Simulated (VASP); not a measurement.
# AcB (P-6m2) in VASP: notebook, part 2 of 2

VASP 6.6.1. The steps go on from the part before.

### 3 Single point, LDA

This run uses another cell than the first one, of 25.09 Å³/atom.

File INCAR:

```
PREC = Accurate
ENCUT = 520
EDIFF = 1E-6
ISMEAR = 0
SIGMA = 0.05
LREAL = False
LASPH = True
NELM = 100
ALGO = Normal
ISIF = 2
LWAVE = False
LCHARG = True
GGA = CA
LELF = True
LVHAR = True
NBANDS = 14
```

File KPOINTS:

```
Automatic mesh
0
Gamma
  10 10 10
```

File POSCAR:

```
AcB
1.0
    4.0950249622      0.0000000000      0.0000000000
   -2.0475124811      3.5463956464      0.0000000000
    0.0000000000      0.0000000000      3.4551836005
Ac B
1 1
Direct
    0.0000000000      0.0000000000      0.0000000000
    0.6666666667      0.3333333333      0.5000000000
```

Potentials or basis: VASP PAW LDA potentials, release 64 (Ac, B).

The run is started by

```
> cat potpaw_LDA.64/Ac/POTCAR potpaw_LDA.64/B/POTCAR > POTCAR
> mpirun -np 1 vasp_std > vasp.out
```

OUTCAR:

```text
PREC = Accurate
   ENCUT = 520
   EDIFF = 1E-6
   ISMEAR = 0
   LREAL = False
   LASPH = True
   NELM = 100
   ISIF = 2
   GGA = CA

 ion  position               nearest neighbor table
   1  0.000  0.000  0.000-
   2  0.667  0.333  0.500-

  LATTYP: Found a hexagonal cell.
 ALAT       =     4.0950249622
 C/A-ratio  =     0.8437515357

  Lattice vectors:

 A1 = (   4.0950249622,   0.0000000000,   0.0000000000)
 A2 = (  -2.0475124811,   3.5463956464,   0.0000000000)
 A3 = (   0.0000000000,   0.0000000000,   3.4551836005)

Analysis of symmetry for initial positions (statically):
=====================================================================
 Subroutine PRICEL returns:
 Original cell was already a primitive cell.

 Routine SETGRP: Setting up the symmetry group for a
 hexagonal supercell.

 Subroutine GETGRP returns: Found 12 space group operations
 (whereof 12 operations were pure point group operations)
 out of a pool of 24 trial point group operations.

The static configuration has the point symmetry D_3h.

Analysis of symmetry for dynamics (positions and initial velocities):
=====================================================================
 Subroutine PRICEL returns:
 Original cell was already a primitive cell.

 Routine SETGRP: Setting up the symmetry group for a
 hexagonal supercell.

 Subroutine GETGRP returns: Found 12 space group operations
 (whereof 12 operations were pure point group operations)
 out of a pool of 24 trial point group operations.

The dynamic configuration has the point symmetry D_3h.

 Subroutine INISYM returns: Found 12 space group operations
 (whereof 12 operations are pure point group operations),
 and found     1 'primitive' translations

----------------------------------------------------------------------------------------

                                     Primitive cell

  volume of cell :      50.1782

  direct lattice vectors                    reciprocal lattice vectors
     4.095024962  0.000000000  0.000000000     0.244198756  0.140988217  0.000000000
    -2.047512481  3.546395646  0.000000000     0.000000000  0.281976435  0.000000000
     0.000000000  0.000000000  3.455183600     0.000000000  0.000000000  0.289420221

  length of vectors
     4.095024962  4.095024962  3.455183600     0.281976435  0.281976435  0.289420221

  position of ions in fractional coordinates (direct lattice)
     0.000000000  0.000000000  0.000000000
     0.666666667  0.333333333  0.500000000

  ion indices of the primitive-cell ions
   primitive index   ion index
                 1           1
                 2           2

----------------------------------------------------------------------------------------

 KPOINTS: Automatic mesh

Automatic generation of k-mesh.
 Grid dimensions read from file:
 generate k-points for:   10   10   10

 Generating k-lattice:

  Cartesian coordinates                     Fractional coordinates (reciprocal lattice)
     0.024419876  0.014098822  0.000000000     0.100000000  0.000000000  0.000000000
     0.000000000  0.028197643  0.000000000     0.000000000  0.100000000  0.000000000
     0.000000000  0.000000000  0.028942022     0.000000000  0.000000000  0.100000000

  Length of vectors
     0.028197643  0.028197643  0.028942022

  Shift w.r.t. Gamma in fractional coordinates (k-lattice)
     0.000000000  0.000000000  0.000000000

 Subroutine IBZKPT returns following result:
 ===========================================

 Found     84 irreducible k-points:

 Following reciprocal coordinates:
            Coordinates               Weight
  0.000000  0.000000  0.000000      1.000000
  0.100000 -0.000000  0.000000      6.000000
  0.200000 -0.000000  0.000000      6.000000
  0.300000  0.000000  0.000000      6.000000
  0.400000  0.000000  0.000000      6.000000
  0.500000  0.000000  0.000000      3.000000
[... 16 lines left out ...]
  0.300000  0.100000  0.100000     24.000000
  0.400000  0.100000  0.100000     24.000000
 [... further k-points ...]
   k-points           NKPTS =     84   k-points in BZ     NKDIM =     84   number of bands    NBANDS=     14
   number of dos      NEDOS =    301   number of ions     NIONS =      2
   total plane-waves  NPLWV =  25200
   dimension x,y,z NGX =    30 NGY =   30 NGZ =   28
   dimension x,y,z NGXF=    60 NGYF=   60 NGZF=   56
   ions per type =               1   1
   NGX,Y,Z   is equivalent  to a cutoff of  12.18, 12.18, 13.47 a.u.
   NGXF,Y,Z  is equivalent  to a cutoff of  24.36, 24.36, 26.94 a.u.
 SYSTEM =  unknown system
   PREC   = accura    normal or accurate (medium, high low for compatibility)
   ISTART =      0    job   : 0-new  1-cont  2-samecut
   ICHARG =      2    charge: 1-file 2-atom 10-const
   ISPIN  =      1    spin polarized calculation?
   LNONCOLLINEAR =      F non collinear calculations
   LSORBIT =      F    spin-orbit coupling
   LASPH  =      T    aspherical Exc in radial PAW
   ENCUT  =  520.0 eV  38.22 Ry    6.18 a.u.   7.61  7.61  6.42*2*pi/ulx,y,z
   NELM   =    100;   NELMIN=  2; NELMDL= -5     # of ELM steps
   EDIFF  = 0.1E-05   stopping-criterion for ELM
   LREAL  =      F    real-space projection
   EDIFFG = 0.1E-04   stopping-criterion for IOM
   NSW    =      0    number of steps for IOM
   IBRION =     -1    ionic relax: 0-MD 1-quasi-New 2-CG
   NFREE  =      0    steps in history (QN), initial steepest desc. (CG)
   ISIF   =      2    stress and relaxation
   ISYM   =      2    0-nonsym 1-usesym 2-fastsym
   POTIM  = 0.5000    time-step for ionic-motion
   TEBEG  =    0.0;   TEEND  =   0.0 temperature during run
   PSTRESS=    0.0 pullay stress
   NELECT =      14.0000    total number of electrons
   NUPDOWN=      -1.0000    fix difference up-down
   EMIN   =  10.00;   EMAX   =-10.00  energy-range for DOS
[... 5 lines left out ...]
     AMIX     =   0.40;   BMIX     =  1.00
     AMIX_MAG =   1.60;   BMIX_MAG =  1.00
  volume/ion in A,a.u.               =      25.09       169.31
  Fermi-wavevector in a.u.,A,eV,Ry     =   1.069742  2.021520 15.569811  1.144349
  Thomas-Fermi vector in A             =   2.205431
   LORBIT       =      0    0 simple, 1 ext, 2 COOP (PROOUT), +10 PAW based schemes
   GGA     = CA    functional components
   LHFCALC =     F    Hartree Fock is set to
   AEXX    =    0.0000 exact exchange contribution
   IVDW    =     0    specifies the selected vdW correction
   LEPSILON=     F    determine dielectric tensor
   LRPA    =     F    only Hartree local field effects (RPA)
 non-spin polarized calculation
 Gauss-broadening in eV      SIGMA  =   0.05
  energy-cutoff  :      520.00
  volume of cell :       50.18
 maximum number of plane-waves:      1375
   NGX = 15   NGY = 15   NGZ = 13

 number of electron      13.9999999 magnetization

 Free energy of the ion-electron system (eV)
  ---------------------------------------------------
  ext. energy  EPLUGINS =         0.00000000
  ---------------------------------------------------
  free energy    TOTEN  =       -10.55214814 eV

  energy without entropy =      -10.54888950  energy(sigma->0) =      -10.55051882

 E-fermi :   5.6484     XC(G=0): -10.1217

 val. band max:        5.6407760893   @ k =   0.4000   0.1000   0.1000
 cond. band min:       5.6625618373   @ k =   0.2000   0.1000   0.1000
 fundamental gap:      0.0217857480
 Fermi energy:         5.6484182935

 k-point     1 :       0.0000    0.0000    0.0000
  band No.  band energies     occupation
      1     -29.0468      2.00000
      2      -8.5630      2.00000
      3      -8.5630      2.00000
      4      -7.9832      2.00000
      5      -1.3285      2.00000
      6       5.0488      2.00000
      7       5.0488      2.00000
      8       5.3605      2.00000
      9       7.7757      0.00000
     10       7.8822      0.00000
     11       9.9834      0.00000
     12       9.9834      0.00000
     13      11.4966      0.00000
     14      11.4966      0.00000

 k-point     2 :       0.1000   -0.0000    0.0000
  band No.  band energies     occupation
      1     -29.0420      2.00000
      2      -8.6814      2.00000
      3      -8.5866      2.00000
      4      -7.9715      2.00000
      5      -1.1302      2.00000
      6       4.7103      2.00000
      7       5.1873      2.00000
      8       5.4876      1.99999
      9       7.6266      0.00000
     10       8.3398      0.00000
[... 362 lines left out ...]
 k-point    24 :       0.4000    0.1000    0.1000
  band No.  band energies     occupation
      1     -28.9809      2.00000
      2      -9.5198      2.00000
      3      -8.8304      2.00000
      4      -8.1223      2.00000
      5       0.6197      2.00000
      6       3.8005      2.00000
      7       5.6408      1.17113
      8       6.2921      0.00000
      9       6.8694      0.00000
     10       9.2738      0.00000
     11      10.0906      0.00000
     12      10.8189      0.00000
     13      10.9040      0.00000
     14      11.5608      0.00000

 [... further k-points ...]
[... 5 lines left out ...]
  --------------------------------------------------------------------------------------
  -------------------------------------------------------------------------------------
  Total       -1.1149426     -1.1149426     -1.2969194      0.0000000      0.0000000     -0.0000000
  in kB      -35.5998551    -35.5998551    -41.4103300      0.0000000      0.0000000     -0.0000000
  external PRESSURE =     -37.5366800 kB  Pullay stress =       0.0000000 kB

 VOLUME and BASIS-vectors are now :
 -----------------------------------------------------------------------------
  energy-cutoff  :      520.00
  volume of cell :       50.18
      direct lattice vectors                 reciprocal lattice vectors
     4.095024962  0.000000000  0.000000000     0.244198756  0.140988217  0.000000000
    -2.047512481  3.546395646  0.000000000     0.000000000  0.281976435  0.000000000
     0.000000000  0.000000000  3.455183600     0.000000000  0.000000000  0.289420221

 POSITION                                       TOTAL-FORCE (eV/Angst)
 -----------------------------------------------------------------------------------
      0.00000      0.00000      0.00000        -0.000000      0.000000      0.000000
      2.04751      1.18213      1.72759         0.000000      0.000000      0.000000
 -----------------------------------------------------------------------------------
    total drift:                               -0.000000      0.000000      0.000000

  FREE ENERGIE OF THE ION-ELECTRON SYSTEM (eV)
  ---------------------------------------------------
  free  energy   TOTEN  =       -10.5521481375 eV

  energy  without entropy=      -10.5488894952  energy(sigma->0) =      -10.55051882
```

stdout:

```text
POSCAR found type information on POSCAR AcB
 POSCAR found :  2 types and       2 ions
 scaLAPACK will be used
 LDA part: xc-table for (Slater(with rela. corr.)+CA(PZ))
 , standard interpolation
 POSCAR, INCAR and KPOINTS ok, starting setup
 FFT: planning ... GRIDC
 FFT: planning ... GRID_SOFT
 FFT: planning ... GRID
 WAVECAR not read
 entering main loop
```

It took 26 s on 1 thread of Intel Xeon 6975P-C (Granite Rapids), shared host; peak memory 0.21 GiB.

What came out:

```yaml
Free_energy: -10.5521 eV
Pressure: -3.8 GPa
Band_gap_on_the_k_mesh: zero (bands 7 and 8 overlap by 0.81 eV)
```

Caveat: the cell stands under tension; spin-orbit coupling is left out, which moves the levels of the heavy elements.

The gap in the log of VASP goes by the Fermi energy; the results here count the filled bands.